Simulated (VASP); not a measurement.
Set up this calculation in VASP 6.6.1, as the native input.

- Task: electric field gradients
- Functional: LDA
- Potentials or basis: VASP PAW LDA potentials, release 64 (Mg, B)
- Cutoff: 520 eV
- k mesh: 15 × 15 × 12
- Occupations: fermi-dirac, width 0.05 eV
- Spin: no spin polarisation
- Dipole correction: no
- Further INCAR settings: ALGO = Normal; EDIFF = 1e-08; NBANDS = 11

The structure of MgB2 lies in POSCAR:

```
MgB2
1.0
    3.0233006914      0.0000000000      0.0000000000
   -1.5116503457      2.6182552021      0.0000000000
    0.0000000000      0.0000000000      3.5230000000
Mg B
1 2
Direct
    0.0000000000      0.0000000000      0.0000000000
    0.3333333333      0.6666666667      0.5000000000
    0.6666666667      0.3333333333      0.5000000000
```

This cell differs from its parent crystal: equal xx and yy strain of -2 %.

One way to write it, as run:

INCAR

```
ALGO = Normal
EDIFF = 1E-8
ENCUT = 520
GGA_COMPAT = False
ISIF = 2
ISMEAR = -1
LASPH = True
LCHARG = False
LEFG = True
LREAL = False
LWAVE = False
NBANDS = 11
NELM = 120
PREC = Accurate
SIGMA = 0.05
```

KPOINTS

```
k-points
0
Gamma
  15 15 12
```

Potentials or basis: VASP PAW LDA potentials, release 64 (Mg, B).

Run with:

```bash
$ cat potpaw_LDA.64/Mg/POTCAR potpaw_LDA.64/B/POTCAR > POTCAR
$ mpirun -np 1 vasp_std > vasp.out
```

It gave:

| Property | Result |
| --- | --- |
| Pressure | -1.4 GPa |
| Band gap on the k mesh | zero (bands 4 and 5 overlap by 3.77 eV) |
| Largest electric field gradient by atom | Mg -0.5; B +20.3 V/Å² |

Caveat: the cell differs from its parent crystal (equal xx and yy strain of -2 %); the stress differs along the axes, from -6 to 1 GPa; without QUAD_EFG the Cq values of the log hold for a quadrupole moment of 1 mb, not for the nuclei.

Run time: 56 s on 1 thread of Intel Xeon 8481C (shared host), peak memory 0.18 GiB.
